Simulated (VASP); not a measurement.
# NaTi2B6 (Fm-3m) in VASP: single point with PBE

Aim: the single point of NaTi2B6 with PBE.

Everything below comes from runs of VASP 6.6.1. Logs are shortened: lines on timing, memory, paths and dates and some standing lists are left out, and cuts for length are marked.

## (1) The cell of the first run

The structure is cubic, space group Fm-3m (No. 225). The conventional cell has a = 7.026 Å, b = 7.026 Å, c = 7.026 Å, α = 90.00°, β = 90.00°, γ = 90.00°. Within 3.1 Å of Na (site symmetry m-3m) lie 6 B at 2.27 Å and 8 Ti at 3.04 Å. Within 3.3 Å of Ti (site symmetry -43m) lie 12 B at 2.54 Å and 4 Na at 3.04 Å. B (site symmetry 4mm) has 4 B at 1.76 Å and 1 Na at 2.27 Å within 2.3 Å.

The cell was generated, and may not be a known phase.

## (2) Single point, PBE

INCAR reads:

```
ALGO     = Normal         # electronic algorithm
EDIFF    = 1E-6           # SCF threshold, eV
ENCUT    = 500            # plane-wave cutoff, eV
GGA      = PE             # functional
GGA_COMPAT= False        
ISIF     = 2              # what is computed and relaxed
ISMEAR   = 0              # smearing method
LASPH    = True           # aspherical terms in the spheres
LCHARG   = False          # write CHGCAR
LREAL    = False          # projectors in reciprocal space
LWAVE    = False          # write WAVECAR
NBANDS   = 34             # bands
NELM     = 120            # most SCF steps
PREC     = Accurate       # precision mode
SIGMA    = 0.1            # smearing width, eV
```

KPOINTS reads:

```
k-points
0
Gamma
  4 4 4
```

POSCAR reads:

```
NaTi2B6
1.0
    0.0000000000      3.5128700084      3.5128700084
    3.5128700084      0.0000000000      3.5128700084
    3.5128700084      3.5128700084      0.0000000000
Na Ti B
1 2 6
Direct
    0.0000000000      0.0000000000      0.0000000000
    0.2500000000      0.2500000000      0.2500000000
    0.7500000000      0.7500000000      0.7500000000
    0.6767339140      0.3232660860      0.3232660860
    0.3232660860      0.6767339140      0.3232660860
    0.3232660860      0.6767339140      0.6767339140
    0.6767339140      0.3232660860      0.6767339140
    0.3232660860      0.3232660860      0.6767339140
    0.6767339140      0.6767339140      0.3232660860
```

Potentials or basis: VASP PAW PBE potentials, release 64 (Na_pv, Ti_sv, B).

Started as:

```sh
$ cat potpaw_PBE.64/Na_pv/POTCAR potpaw_PBE.64/Ti_sv/POTCAR potpaw_PBE.64/B/POTCAR > POTCAR
$ mpirun -np 1 vasp_std > vasp.out
```

OUTCAR:

```text
EDIFF = 1E-6
   ENCUT = 500
   GGA = PE
   ISIF = 2
   ISMEAR = 0
   LASPH = True
   LREAL = False
   NELM = 120
   PREC = Accurate

 ion  position               nearest neighbor table
   1  0.000  0.000  0.000-   4 2.27   5 2.27   6 2.27   7 2.27   8 2.27   9 2.27
   2  0.250  0.250  0.250-   8 2.54   8 2.54   9 2.54   9 2.54   7 2.54   5 2.54   5 2.54   6 2.54
                             4 2.54   4 2.54   7 2.54   6 2.54
   3  0.750  0.750  0.750-   8 2.54   8 2.54   9 2.54   9 2.54   7 2.54   6 2.54   4 2.54   5 2.54
                             5 2.54   6 2.54   7 2.54   4 2.54
   4  0.677  0.323  0.323-   5 1.76   7 1.76   8 1.76   9 1.76   1 2.27   2 2.54   2 2.54   3 2.54
                             3 2.54
   5  0.323  0.677  0.323-   4 1.76   6 1.76   8 1.76   9 1.76   1 2.27   2 2.54   2 2.54   3 2.54
                             3 2.54
   6  0.323  0.677  0.677-   5 1.76   7 1.76   8 1.76   9 1.76   1 2.27   2 2.54   3 2.54   2 2.54
                             3 2.54
   7  0.677  0.323  0.677-   4 1.76   6 1.76   8 1.76   9 1.76   1 2.27   2 2.54   3 2.54   2 2.54
                             3 2.54
   8  0.323  0.323  0.677-   4 1.76   5 1.76   6 1.76   7 1.76   1 2.27   2 2.54   2 2.54   3 2.54
                             3 2.54
   9  0.677  0.677  0.323-   4 1.76   5 1.76   6 1.76   7 1.76   1 2.27   2 2.54   3 2.54   2 2.54
                             3 2.54

  LATTYP: Found a face centered cubic cell.
 ALAT       =     7.0257400168

  Lattice vectors:

 A1 = (   0.0000000000,   3.5128700084,   3.5128700084)
 A2 = (   3.5128700084,   0.0000000000,   3.5128700084)
 A3 = (   3.5128700084,   3.5128700084,   0.0000000000)

Analysis of symmetry for initial positions (statically):
=====================================================================
 Subroutine PRICEL returns:
 Original cell was already a primitive cell.

 Routine SETGRP: Setting up the symmetry group for a
 face centered cubic supercell.

 Subroutine GETGRP returns: Found 48 space group operations
 (whereof 48 operations were pure point group operations)
 out of a pool of 48 trial point group operations.

The static configuration has the point symmetry O_h .

Analysis of symmetry for dynamics (positions and initial velocities):
=====================================================================
 Subroutine PRICEL returns:
 Original cell was already a primitive cell.

 Routine SETGRP: Setting up the symmetry group for a
 face centered cubic supercell.

 Subroutine GETGRP returns: Found 48 space group operations
 (whereof 48 operations were pure point group operations)
 out of a pool of 48 trial point group operations.

The dynamic configuration has the point symmetry O_h .

 Subroutine INISYM returns: Found 48 space group operations
 (whereof 48 operations are pure point group operations),
 and found     1 'primitive' translations

----------------------------------------------------------------------------------------

                                     Primitive cell

  volume of cell :      86.6994

  direct lattice vectors                    reciprocal lattice vectors
     0.000000000  3.512870008  3.512870008    -0.142333761  0.142333761  0.142333761
     3.512870008  0.000000000  3.512870008     0.142333761 -0.142333761  0.142333761
     3.512870008  3.512870008  0.000000000     0.142333761  0.142333761 -0.142333761

  length of vectors
     4.967948409  4.967948409  4.967948409     0.246529306  0.246529306  0.246529306

  position of ions in fractional coordinates (direct lattice)
     0.000000000  0.000000000  0.000000000
     0.250000000  0.250000000  0.250000000
     0.750000000  0.750000000  0.750000000
     0.676733914  0.323266086  0.323266086
     0.323266086  0.676733914  0.323266086
     0.323266086  0.676733914  0.676733914
     0.676733914  0.323266086  0.676733914
     0.323266086  0.323266086  0.676733914
     0.676733914  0.676733914  0.323266086

  ion indices of the primitive-cell ions
   primitive index   ion index
                 1           1
                 2           2
                 3           3
                 4           4
                 5           5
                 6           6
                 7           7
                 8           8
                 9           9

----------------------------------------------------------------------------------------

 KPOINTS: k-points

Automatic generation of k-mesh.
 Grid dimensions read from file:
 generate k-points for:    4    4    4

 Generating k-lattice:

  Cartesian coordinates                     Fractional coordinates (reciprocal lattice)
    -0.035583440  0.035583440  0.035583440     0.250000000  0.000000000  0.000000000
     0.035583440 -0.035583440  0.035583440     0.000000000  0.250000000  0.000000000
     0.035583440  0.035583440 -0.035583440     0.000000000  0.000000000  0.250000000

  Length of vectors
     0.061632326  0.061632326  0.061632326

  Shift w.r.t. Gamma in fractional coordinates (k-lattice)
     0.000000000  0.000000000  0.000000000

 Subroutine IBZKPT returns following result:
 ===========================================

 Found      8 irreducible k-points:

 Following reciprocal coordinates:
            Coordinates               Weight
  0.000000  0.000000  0.000000      1.000000
  0.250000  0.000000  0.000000      8.000000
  0.500000  0.000000  0.000000      4.000000
  0.250000  0.250000  0.000000      6.000000
  0.500000  0.250000  0.000000     24.000000
 -0.250000  0.250000  0.000000     12.000000
  0.500000  0.500000  0.000000      3.000000
 -0.250000  0.500000  0.250000      6.000000
   k-points           NKPTS =      8   k-points in BZ     NKDIM =      8   number of bands    NBANDS=     34
   number of dos      NEDOS =    301   number of ions     NIONS =      9
   total plane-waves  NPLWV =  46656
   dimension x,y,z NGX =    36 NGY =   36 NGZ =   36
   dimension x,y,z NGXF=    72 NGYF=   72 NGZF=   72
   ions per type =               1   2   6
   NGX,Y,Z   is equivalent  to a cutoff of  12.05, 12.05, 12.05 a.u.
   NGXF,Y,Z  is equivalent  to a cutoff of  24.09, 24.09, 24.09 a.u.
 SYSTEM =  unknown system
   PREC   = accura    normal or accurate (medium, high low for compatibility)
   ISTART =      0    job   : 0-new  1-cont  2-samecut
   ICHARG =      2    charge: 1-file 2-atom 10-const
   ISPIN  =      1    spin polarized calculation?
   LNONCOLLINEAR =      F non collinear calculations
   LSORBIT =      F    spin-orbit coupling
   LASPH  =      T    aspherical Exc in radial PAW
   ENCUT  =  500.0 eV  36.75 Ry    6.06 a.u.   9.06  9.06  9.06*2*pi/ulx,y,z
   NELM   =    120;   NELMIN=  2; NELMDL= -5     # of ELM steps
   EDIFF  = 0.1E-05   stopping-criterion for ELM
   LREAL  =      F    real-space projection
   EDIFFG = 0.1E-04   stopping-criterion for IOM
   NSW    =      0    number of steps for IOM
   IBRION =     -1    ionic relax: 0-MD 1-quasi-New 2-CG
   NFREE  =      0    steps in history (QN), initial steepest desc. (CG)
   ISIF   =      2    stress and relaxation
   ISYM   =      2    0-nonsym 1-usesym 2-fastsym
   POTIM  = 0.5000    time-step for ionic-motion
   TEBEG  =    0.0;   TEEND  =   0.0 temperature during run
   PSTRESS=    0.0 pullay stress
   NELECT =      49.0000    total number of electrons
   NUPDOWN=      -1.0000    fix difference up-down
   EMIN   =  10.00;   EMAX   =-10.00  energy-range for DOS
   EFERMI =   0.00;   METHOD = LEGACY
   ISMEAR =     0;   SIGMA  =   0.10  broadening in eV -4-tet -1-fermi 0-gaus
   EFERMI_NEDOS =   21; number of points for ismear=-14 and -15
   IALGO  =     38    algorithm
   IMIX   =      4    mixing-type and parameters
     AMIX     =   0.40;   BMIX     =  1.00
     AMIX_MAG =   1.60;   BMIX_MAG =  1.00
  volume/ion in A,a.u.               =       9.63        65.01
  Fermi-wavevector in a.u.,A,eV,Ry     =   1.353531  2.557802 24.926491  1.832045
  Thomas-Fermi vector in A             =   2.480778
   LORBIT       =      0    0 simple, 1 ext, 2 COOP (PROOUT), +10 PAW based schemes
   GGA     = PE    functional components
   LHFCALC =     F    Hartree Fock is set to
   AEXX    =    0.0000 exact exchange contribution
   IVDW    =     0    specifies the selected vdW correction
   LEPSILON=     F    determine dielectric tensor
   LRPA    =     F    only Hartree local field effects (RPA)
 non-spin polarized calculation
 Gauss-broadening in eV      SIGMA  =   0.10
  energy-cutoff  :      500.00
  volume of cell :       86.70
 maximum number of plane-waves:      2229
   NGX = 19   NGY = 19   NGZ = 19

 number of electron      49.0000014 magnetization

 Free energy of the ion-electron system (eV)
  ---------------------------------------------------
  ext. energy  EPLUGINS =         0.00000000
  ---------------------------------------------------
  free energy    TOTEN  =       -55.33828974 eV

  energy without entropy =      -55.30814577  energy(sigma->0) =      -55.32321776

 E-fermi :   7.4532     XC(G=0): -11.7128

 val. band max:        7.4155364215   @ k =   0.5000   0.2500   0.0000
 cond. band min:       7.4546952099   @ k =  -0.2500   0.2500   0.0000
 fundamental gap:      0.0391587884
 Fermi energy:         7.4532420738

 k-point     1 :       0.0000    0.0000    0.0000
  band No.  band energies     occupation
      1     -49.8485      2.00000
      2     -49.8367      2.00000
      3     -26.1285      2.00000
      4     -26.1285      2.00000
      5     -26.1285      2.00000
      6     -26.0807      2.00000
[... 26 lines left out ...]
     33      11.1827      0.00000
     34      11.1836      0.00000

 k-point     2 :       0.2500    0.0000    0.0000
  band No.  band energies     occupation
      1     -49.8468      2.00000
      2     -49.8384      2.00000
      3     -26.1224      2.00000
      4     -26.1216      2.00000
      5     -26.1216      2.00000
      6     -26.0883      2.00000
[... 26 lines left out ...]
     33      10.9730      0.00000
     34      10.9957      0.00000
[... 183 lines left out ...]
     33       9.7976      0.00000
     34      11.1337      0.00000

 k-point     8 :      -0.2500    0.5000    0.2500
  band No.  band energies     occupation
      1     -49.8426      2.00000
      2     -49.8426      2.00000
      3     -26.1418      2.00000
      4     -26.1397      2.00000
      5     -26.1053      2.00000
      6     -26.1053      2.00000
[... 26 lines left out ...]
     33       9.9988      0.00000
     34      10.0954      0.00000

------------------------ aborting loop because EDIFF is reached ----------------------------------------

  FORCE on cell =-STRESS in cart. coord.  units (eV):
  Direction    XX          YY          ZZ          XY          YZ          ZX
  --------------------------------------------------------------------------------------
  -------------------------------------------------------------------------------------
  Total        0.1645630      0.1645630      0.1645630      0.0000000      0.0000000     -0.0000000
  in kB        3.0410711      3.0410711      3.0410711      0.0000000      0.0000000     -0.0000000
  external PRESSURE =       3.0410711 kB  Pullay stress =       0.0000000 kB

 VOLUME and BASIS-vectors are now :
 -----------------------------------------------------------------------------
  energy-cutoff  :      500.00
  volume of cell :       86.70
      direct lattice vectors                 reciprocal lattice vectors
     0.000000000  3.512870008  3.512870008    -0.142333761  0.142333761  0.142333761
     3.512870008  0.000000000  3.512870008     0.142333761 -0.142333761  0.142333761
     3.512870008  3.512870008  0.000000000     0.142333761  0.142333761 -0.142333761

 POSITION                                       TOTAL-FORCE (eV/Angst)
 -----------------------------------------------------------------------------------
      0.00000      0.00000      0.00000        -0.000000      0.000000      0.000000
      1.75644      1.75644      1.75644        -0.000000      0.000000      0.000000
      5.26931      5.26931      5.26931         0.000000      0.000000      0.000000
      2.27118      3.51287      3.51287        -0.020537      0.000000      0.000000
      3.51287      2.27118      3.51287        -0.000000     -0.020537      0.000000
      4.75456      3.51287      3.51287         0.020537      0.000000      0.000000
      3.51287      4.75456      3.51287        -0.000000      0.020537      0.000000
      3.51287      3.51287      2.27118        -0.000000      0.000000     -0.020537
      3.51287      3.51287      4.75456        -0.000000      0.000000      0.020537
 -----------------------------------------------------------------------------------
    total drift:                                0.000000      0.000000      0.000000

  FREE ENERGIE OF THE ION-ELECTRON SYSTEM (eV)
  ---------------------------------------------------
  free  energy   TOTEN  =       -55.3382897411 eV

  energy  without entropy=      -55.3081457747  energy(sigma->0) =      -55.32321776
```

Wall time 38 s (1 thread of Intel Xeon 8481C, shared host); peak memory 0.21 GiB.

What came out:

```yaml
Free_energy: -55.3383 eV
Pressure: 0.3 GPa
Largest_force: 0.021 eV/Å
Band_gap_on_the_k_mesh: zero (an odd number of electrons rules out a gap without spin polarisation)
```

Forces on the atoms (eV/Å):
```
Na   0.000  0.000  0.000
Ti   0.000  0.000  0.000
Ti   0.000  0.000  0.000
B   -0.021  0.000  0.000
B    0.000 -0.021  0.000
B    0.021  0.000  0.000
B    0.000  0.021  0.000
B    0.000  0.000 -0.021
B    0.000  0.000  0.021
```

Caveat: the k points lie up to 0.39 Å⁻¹ apart, too coarse for converged energies and pressures of a metal; an odd number of electrons without spin polarisation forces a metal; a magnetic or distorted state may lie lower.

The gap in the log of VASP goes by the Fermi energy; the results here count the filled bands.